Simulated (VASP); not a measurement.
# Cd15InTe16 (a cell with a defect) in VASP: single point with PBE

Aim: the single point of Cd15InTe16 (a cell with a defect) with PBE.

Program: VASP 6.6.1. These are calculated values, not measurements. Logs are shortened: lines on timing, memory, paths and dates and some standing lists are left out, and cuts for length are marked.

**1. The cell of the first run**

The cell holds a defect, 32 atoms: a = 11.356 Å, b = 11.356 Å, c = 11.356 Å, α = 109.47°, β = 109.47°, γ = 109.47°.

**2. Single point, PBE, collinear spin**

The input, INCAR:

```
SYSTEM = Cd15InTe16
  ALGO = Normal
  EDIFF = 1E-6
  ENCUT = 400
  GGA = PE
  GGA_COMPAT = .False.
  ISIF = 2
  ISMEAR = 0
  ISPIN = 2
  LASPH = .True.
  LCHARG = .False.
  LORBIT = 11
  LREAL = Auto
  LWAVE = .False.
  MAGMOM = 0.01 0.01 0.01 0.01 0 0.01 0.01 0.01 0.01 0.01 0.01 0 0.01 0 0.01 0.16 0.01 0.01 0.05 0.01 0.01 0.05 0.05 0.01 0.01 0.01 0.01 0.05 0.01 0.01 0.01 0.01
  NBANDS = 170
  NELM = 200
  NUPDOWN = 1.0
  PREC = Accurate
  SIGMA = 0.01
```

The input, KPOINTS:

```
Automatic mesh
0
Gamma
  1 1 1
  0.25 0.25 0.25
```

The input, POSCAR:

```
Cd15InTe16
1.0
   -6.5562488700      6.5562488700     -6.5562488700
    6.5562488700      6.5562488700      6.5562488700
    6.5562488700     -6.5562488700     -6.5562488700
Cd In Te
15 1 16
Direct
    0.0000000000      0.0000000000      0.0000000000
    0.0000000000      0.2500000000      0.7500000000
    0.0000000000      0.5000000000      0.5000000000
    0.0000000000      0.7500000000      0.2500000000
    0.2500000000      0.0000000000      0.7500000000
    0.2500000000      0.2500000000      0.5000000000
    0.2500000000      0.7500000000      0.0000000000
    0.5000000000      0.0000000000      0.5000000000
    0.5000000000      0.2500000000      0.2500000000
    0.5000000000      0.5000000000      0.0000000000
    0.5000000000      0.7500000000      0.7500000000
    0.7500000000      0.0000000000      0.2500000000
    0.7500000000      0.2500000000      0.0000000000
    0.7500000000      0.5000000000      0.7500000000
    0.7500000000      0.7500000000      0.5000000000
    0.2500000000      0.5000000000      0.2500000000
    0.0000000000      0.0000000000      0.7500000000
    0.0000000000      0.2500000000      0.5000000000
    0.0000000000      0.5000000000      0.2500000000
    0.0000000000      0.7500000000      0.0000000000
    0.2500000000      0.0000000000      0.5000000000
    0.2500000000      0.2500000000      0.2500000000
    0.2500000000      0.5000000000      0.0000000000
    0.2500000000      0.7500000000      0.7500000000
    0.5000000000      0.0000000000      0.2500000000
    0.5000000000      0.2500000000      0.0000000000
    0.5000000000      0.5000000000      0.7500000000
    0.5000000000      0.7500000000      0.5000000000
    0.7500000000      0.0000000000      0.0000000000
    0.7500000000      0.2500000000      0.7500000000
    0.7500000000      0.5000000000      0.5000000000
    0.7500000000      0.7500000000      0.2500000000
```

Potentials or basis: VASP PAW PBE potentials, release 64 (Cd, In_d, Te).

The run is started by

```sh
> cat potpaw_PBE.64/Cd/POTCAR potpaw_PBE.64/In_d/POTCAR potpaw_PBE.64/Te/POTCAR > POTCAR
> mpirun -np 1 vasp_std > vasp.out
```

OUTCAR:

```text
SYSTEM = Cd15InTe16
   EDIFF = 1E-6
   ENCUT = 400
   GGA = PE
   ISIF = 2
   ISMEAR = 0
   ISPIN = 2
   LASPH = .True.
   LORBIT = 11
   LREAL = Auto
   NELM = 200
   NUPDOWN = 1.0
   PREC = Accurate

 ion  position               nearest neighbor table
   1  0.000  0.000  0.000-  17 2.84  20 2.84  22 2.84  29 2.84
   2  0.000  0.250  0.750-  17 2.84  18 2.84  23 2.84  30 2.84
   3  0.000  0.500  0.500-  18 2.84  19 2.84  24 2.84  31 2.84
   4  0.000  0.750  0.250-  19 2.84  20 2.84  21 2.84  32 2.84
   5  0.250  0.000  0.750-  17 2.84  21 2.84  24 2.84  26 2.84
   6  0.250  0.250  0.500-  18 2.84  21 2.84  22 2.84  27 2.84
[... 24 lines left out ...]
  31  0.750  0.500  0.500-   3 2.84   9 2.84  14 2.84  15 2.84
  32  0.750  0.750  0.250-   4 2.84  10 2.84  12 2.84  15 2.84

  LATTYP: Found a body centered cubic cell.
 ALAT       =    13.1124977400

  Lattice vectors:

 A1 = (  -6.5562488700,   6.5562488700,  -6.5562488700)
 A2 = (   6.5562488700,   6.5562488700,   6.5562488700)
 A3 = (   6.5562488700,  -6.5562488700,  -6.5562488700)

Analysis of symmetry for initial positions (statically):
=====================================================================
 Subroutine PRICEL returns:
 Original cell was already a primitive cell.

 Routine SETGRP: Setting up the symmetry group for a
 body centered cubic supercell.

 Subroutine GETGRP returns: Found 24 space group operations
 (whereof  2 operations were pure point group operations)
 out of a pool of 48 trial point group operations.

The static configuration has the point symmetry C_1h.
 The point group associated with its full space group is T_d .

Analysis of symmetry for dynamics (positions and initial velocities):
=====================================================================
 Subroutine PRICEL returns:
 Original cell was already a primitive cell.

 Routine SETGRP: Setting up the symmetry group for a
 body centered cubic supercell.

 Subroutine GETGRP returns: Found 24 space group operations
 (whereof  2 operations were pure point group operations)
 out of a pool of 48 trial point group operations.

The dynamic configuration has the point symmetry C_1h.
 The point group associated with its full space group is T_d .

Analysis of structural, dynamic, and magnetic symmetry:
=====================================================================
 Subroutine PRICEL returns:
 Original cell was already a primitive cell.

 Routine SETGRP: Setting up the symmetry group for a
 body centered cubic supercell.

 Subroutine GETGRP returns: Found 24 space group operations
 (whereof  2 operations were pure point group operations)
 out of a pool of 48 trial point group operations.

The overall configuration has the point symmetry C_1h.
 The point group associated with its full space group is T_d .

 Subroutine INISYM returns: Found 24 space group operations
 (whereof  2 operations are pure point group operations),
 and found     1 'primitive' translations

----------------------------------------------------------------------------------------

                                     Primitive cell

  volume of cell :    1127.2657

  direct lattice vectors                    reciprocal lattice vectors
    -6.556248870  6.556248870 -6.556248870     0.000000000  0.076263121 -0.076263121
     6.556248870  6.556248870  6.556248870     0.076263121  0.076263121  0.000000000
     6.556248870 -6.556248870 -6.556248870     0.076263121  0.000000000 -0.076263121

  length of vectors
    11.355756150 11.355756150 11.355756150     0.107852340  0.107852340  0.107852340

  position of ions in fractional coordinates (direct lattice)
     0.000000000  0.000000000  0.000000000
     0.000000000  0.250000000  0.750000000
     0.000000000  0.500000000  0.500000000
     0.000000000  0.750000000  0.250000000
     0.250000000  0.000000000  0.750000000
     0.250000000  0.250000000  0.500000000
[... 24 lines left out ...]
     0.750000000  0.500000000  0.500000000
     0.750000000  0.750000000  0.250000000

  ion indices of the primitive-cell ions
   primitive index   ion index
                 1           1
                 2           2
                 3           3
                 4           4
                 5           5
                 6           6
[... 24 lines left out ...]
                31          31
                32          32

----------------------------------------------------------------------------------------

 KPOINTS: Automatic mesh

Automatic generation of k-mesh.
 Grid dimensions read from file:
 generate k-points for:    1    1    1

 Generating k-lattice:

  Cartesian coordinates                     Fractional coordinates (reciprocal lattice)
     0.000000000  0.076263121 -0.076263121     1.000000000  0.000000000  0.000000000
     0.076263121  0.076263121  0.000000000     0.000000000  1.000000000  0.000000000
     0.076263121  0.000000000 -0.076263121     0.000000000  0.000000000  1.000000000

  Length of vectors
     0.107852340  0.107852340  0.107852340

  Shift w.r.t. Gamma in fractional coordinates (k-lattice)
     0.250000000  0.250000000  0.250000000

 Subroutine IBZKPT returns following result:
 ===========================================

 Found      1 irreducible k-points:

 Following reciprocal coordinates:
            Coordinates               Weight
  0.250000  0.250000  0.250000      2.000000
   k-points           NKPTS =      1   k-points in BZ     NKDIM =      1   number of bands    NBANDS=    170
   number of dos      NEDOS =    301   number of ions     NIONS =     32
   total plane-waves  NPLWV = 512000
   dimension x,y,z NGX =    80 NGY =   80 NGZ =   80
   dimension x,y,z NGXF=   160 NGYF=  160 NGZF=  160
   ions per type =              15   1  16
   NGX,Y,Z   is equivalent  to a cutoff of  11.71, 11.71, 11.71 a.u.
   NGXF,Y,Z  is equivalent  to a cutoff of  23.42, 23.42, 23.42 a.u.
 SYSTEM =  Cd15InTe16
   PREC   = accura    normal or accurate (medium, high low for compatibility)
   ISTART =      0    job   : 0-new  1-cont  2-samecut
   ICHARG =      2    charge: 1-file 2-atom 10-const
   ISPIN  =      2    spin polarized calculation?
   LNONCOLLINEAR =      F non collinear calculations
   LSORBIT =      F    spin-orbit coupling
   LASPH  =      T    aspherical Exc in radial PAW
   ENCUT  =  400.0 eV  29.40 Ry    5.42 a.u.  18.52 18.52 18.52*2*pi/ulx,y,z
   NELM   =    200;   NELMIN=  2; NELMDL= -5     # of ELM steps
   EDIFF  = 0.1E-05   stopping-criterion for ELM
   LREAL  =      T    real-space projection
   EDIFFG = 0.1E-04   stopping-criterion for IOM
   NSW    =      0    number of steps for IOM
   IBRION =     -1    ionic relax: 0-MD 1-quasi-New 2-CG
   NFREE  =      0    steps in history (QN), initial steepest desc. (CG)
   ISIF   =      2    stress and relaxation
   ISYM   =      2    0-nonsym 1-usesym 2-fastsym
   POTIM  = 0.5000    time-step for ionic-motion
   TEBEG  =    0.0;   TEEND  =   0.0 temperature during run
   PSTRESS=    0.0 pullay stress
   NELECT =     289.0000    total number of electrons
   NUPDOWN=       1.0000    fix difference up-down
   EMIN   =  10.00;   EMAX   =-10.00  energy-range for DOS
   EFERMI =   0.00;   METHOD = LEGACY
   ISMEAR =     0;   SIGMA  =   0.01  broadening in eV -4-tet -1-fermi 0-gaus
   EFERMI_NEDOS =   21; number of points for ismear=-14 and -15
   IALGO  =     38    algorithm
   IMIX   =      4    mixing-type and parameters
     AMIX     =   0.40;   BMIX     =  1.00
     AMIX_MAG =   1.60;   BMIX_MAG =  1.00
  volume/ion in A,a.u.               =      35.23       237.72
  Fermi-wavevector in a.u.,A,eV,Ry     =   1.039997  1.965309 14.715972  1.081593
  Thomas-Fermi vector in A             =   2.174553
   LORBIT       =     11    0 simple, 1 ext, 2 COOP (PROOUT), +10 PAW based schemes
   GGA     = PE    functional components
   LHFCALC =     F    Hartree Fock is set to
   AEXX    =    0.0000 exact exchange contribution
   IVDW    =     0    specifies the selected vdW correction
   LEPSILON=     F    determine dielectric tensor
   LRPA    =     F    only Hartree local field effects (RPA)
 spin polarized calculation
 Gauss-broadening in eV      SIGMA  =   0.01
  energy-cutoff  :      400.00
  volume of cell :     1127.27
 maximum number of plane-waves:     20544
 NGX is ok and might be reduce to    80
   NGX = 37   NGY = 37   NGZ = 37

 number of electron     289.0000061 magnetization       1.0000022

 Free energy of the ion-electron system (eV)
  ---------------------------------------------------
  ext. energy  EPLUGINS =         0.00000000
  ---------------------------------------------------
  free energy    TOTEN  =       -76.78853487 eV

  energy without entropy =      -76.78853487  energy(sigma->0) =      -76.78853487

 E-fermi :   1.8601     XC(G=0):  -8.4288

 val. band max:        3.6031420322   @ k =   0.2500   0.2500   0.2500
 cond. band min:       3.7207543740   @ k =   0.2500   0.2500   0.2500
 fundamental gap:      0.1176123418
 Fermi energy:         3.6758311309

 spin component 1

 k-point     1 :       0.2500    0.2500    0.2500
  band No.  band energies     occupation
      1     -11.8420      1.00000
      2     -11.8420      1.00000
      3     -11.8420      1.00000
      4     -11.7488      1.00000
      5     -11.7488      1.00000
      6      -8.7833      1.00000
[... 148 lines left out ...]
    155       5.1403      0.00000
    156       5.1403      0.00000
 Fermi energy:         1.8600911495

 spin component 2

 k-point     1 :       0.2500    0.2500    0.2500
  band No.  band energies     occupation
      1     -11.7805      1.00000
      2     -11.7805      1.00000
      3     -11.7805      1.00000
      4     -11.6833      1.00000
      5     -11.6833      1.00000
      6      -8.7353      1.00000
[... 148 lines left out ...]
    155       5.1531      0.00000
    156       5.1531      0.00000
 [bands above 156 left out]

------------------------ aborting loop because EDIFF is reached ----------------------------------------

  FORCE on cell =-STRESS in cart. coord.  units (eV):
  Direction    XX          YY          ZZ          XY          YZ          ZX
  --------------------------------------------------------------------------------------
  -------------------------------------------------------------------------------------
  Total       11.5776436     11.5776436     11.5776436      0.0000000     -0.0000000     -0.0000000
  in kB       16.4552496     16.4552496     16.4552496      0.0000000     -0.0000000     -0.0000000
  external PRESSURE =      16.4552496 kB  Pullay stress =       0.0000000 kB

 VOLUME and BASIS-vectors are now :
 -----------------------------------------------------------------------------
  energy-cutoff  :      400.00
  volume of cell :     1127.27
      direct lattice vectors                 reciprocal lattice vectors
    -6.556248870  6.556248870 -6.556248870     0.000000000  0.076263121 -0.076263121
     6.556248870  6.556248870  6.556248870     0.076263121  0.076263121  0.000000000
     6.556248870 -6.556248870 -6.556248870     0.076263121  0.000000000 -0.076263121

 POSITION                                       TOTAL-FORCE (eV/Angst)
 -----------------------------------------------------------------------------------
      0.00000      0.00000      0.00000        -0.037505     -0.037505      0.034437
      6.55625     -3.27812     -3.27812        -0.037505     -0.034437      0.037505
      6.55625      0.00000      0.00000         0.037505     -0.037505     -0.034437
      6.55625      3.27812      3.27812         0.037505      0.034437      0.037505
      3.27812     -3.27812     -6.55625         0.000000     -0.000000     -0.000000
      3.27812      0.00000     -3.27812         0.034437     -0.037505     -0.037505
[... 24 lines left out ...]
      1.63906      4.91719     -4.91719         0.033476     -0.033476      0.035207
      1.63906      8.19531     -1.63906         0.033476     -0.035207      0.033476
 -----------------------------------------------------------------------------------
    total drift:                               -0.000027     -0.000028      0.000027

  FREE ENERGIE OF THE ION-ELECTRON SYSTEM (eV)
  ---------------------------------------------------
  free  energy   TOTEN  =       -76.7885348707 eV

  energy  without entropy=      -76.7885348707  energy(sigma->0) =      -76.78853487

 total charge

# of ion       s       p       d       tot
------------------------------------------
    1        0.465   0.298   9.529  10.293
    2        0.465   0.298   9.529  10.293
    3        0.465   0.298   9.529  10.293
    4        0.465   0.298   9.529  10.293
    5        0.459   0.301   9.530  10.290
    6        0.465   0.298   9.529  10.293
[... 24 lines left out ...]
   31        1.349   2.055   0.019   3.423
   32        1.349   2.055   0.019   3.423
--------------------------------------------------
tot         29.560  37.905 153.129 220.594

 magnetization (x)

# of ion       s       p       d       tot
------------------------------------------
    1        0.007   0.002   0.000   0.009
    2        0.007   0.002   0.000   0.009
    3        0.007   0.002   0.000   0.009
    4        0.007   0.002   0.000   0.009
    5        0.000   0.004  -0.000   0.004
    6        0.007   0.002   0.000   0.009
[... 24 lines left out ...]
   31        0.002   0.003   0.001   0.006
   32        0.002   0.003   0.001   0.006
--------------------------------------------------
tot          0.329   0.196   0.016   0.540
```

It took 23 min on 1 thread of AMD EPYC 7R13, shared host; peak memory 1.4 GiB.

Results:

| Property | Result |
| --- | --- |
| Free energy | -76.7885 eV |
| Pressure | 1.6 GPa |
| Largest force | 0.397 eV/Å |
| Net moment | 1.00 μB per cell |
| Site moments | Cd +0.01, +0.00 (each value once); In +0.17; Te +0.01, +0.05 (each value once) μB |
| Valence electrons inside the program's atomic spheres | Cd 10.29; In 11.41; Te 3.42, 3.43 (each value once) |

Forces on the atoms (eV/Å):
```
Cd  -0.038 -0.038  0.034
Cd  -0.038 -0.034  0.038
Cd   0.038 -0.038 -0.034
Cd   0.038  0.034  0.038
Cd   0.000  0.000  0.000
Cd   0.034 -0.038 -0.038
Cd   0.034  0.038  0.038
Cd   0.038  0.038  0.034
Cd  -0.038  0.034 -0.038
Cd  -0.038  0.038 -0.034
Cd   0.038 -0.034 -0.038
Cd   0.000  0.000  0.000
Cd  -0.034 -0.038  0.038
Cd   0.000  0.000  0.000
Cd  -0.034  0.038 -0.038
In   0.000  0.000  0.000
Te   0.035  0.033 -0.033
Te  -0.033  0.035  0.033
Te   0.229 -0.229  0.229
Te  -0.033 -0.033 -0.035
Te  -0.035 -0.033 -0.033
Te  -0.229 -0.229 -0.229
Te  -0.229  0.229  0.229
Te  -0.035  0.033  0.033
Te  -0.033 -0.035 -0.033
Te   0.035 -0.033  0.033
Te  -0.033  0.033  0.035
Te   0.229  0.229 -0.229
Te   0.033  0.035 -0.033
Te   0.033  0.033 -0.035
Te   0.033 -0.033  0.035
Te   0.033 -0.035  0.033
```

Caveat: the k points lie up to 0.68 Å⁻¹ apart; spin-orbit coupling is left out, which moves the levels of the heavy elements; the total moment is fixed, so each spin has its own Fermi level and the state may be an excited one.
